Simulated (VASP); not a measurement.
## LiCl: single point with PBE

Crystal: LiCl.

```
CELL_PARAMETERS angstrom
0.00000 2.59795 2.59795
2.59795 0.00000 2.59795
2.59795 2.59795 0.00000
ATOMIC_POSITIONS crystal
Li 0.00000 0.00000 0.00000
Cl 0.50000 0.50000 0.50000
```

| Quantity | Value |
| --- | --- |
| Program | VASP 6.6.1 |
| Task | single point |
| Functional | PBE |
| Potentials or basis | VASP PAW PBE potentials, release 64 (Li_sv, Cl) |
| Cutoff | 750 eV |
| k mesh | 6 × 6 × 6 |
| Occupations | gaussian, width 0.01 eV |
| Spin | no spin polarisation |
| Dipole correction | no |
| Further INCAR settings | ALGO = Normal; EDIFF = 1e-06; NBANDS = 12 |

The pressure is -0.9 GPa. The band gap on the k mesh is 6.12 eV.

Levels at points of the mesh, in eV from the valence-band top:
| k point | band 1 | band 2 | band 3 | band 4 | band 5 | band 6 | band 7 | band 8 | band 9 | band 10 |
| --- | --- | --- | --- | --- | --- | --- | --- | --- | --- | --- |
| (0.00, 0.00, 0.00) | -43.59 | -13.27 | 0.00 | 0.00 | 0.00 | 6.12 | 11.90 | 11.90 | 11.90 | 14.30 |
| (0.50, 0.00, 0.00) | -43.58 | -12.75 | -2.66 | -0.24 | -0.24 | 6.72 | 9.48 | 9.48 | 12.58 | 16.63 |
| (0.50, 0.50, 0.00) | -43.58 | -12.53 | -2.72 | -1.03 | -1.03 | 7.79 | 8.35 | 12.12 | 13.83 | 13.83 |

Run time: 25 s on 1 thread of Intel Xeon 8259CL, on a shared host, peak memory 0.2 GiB.
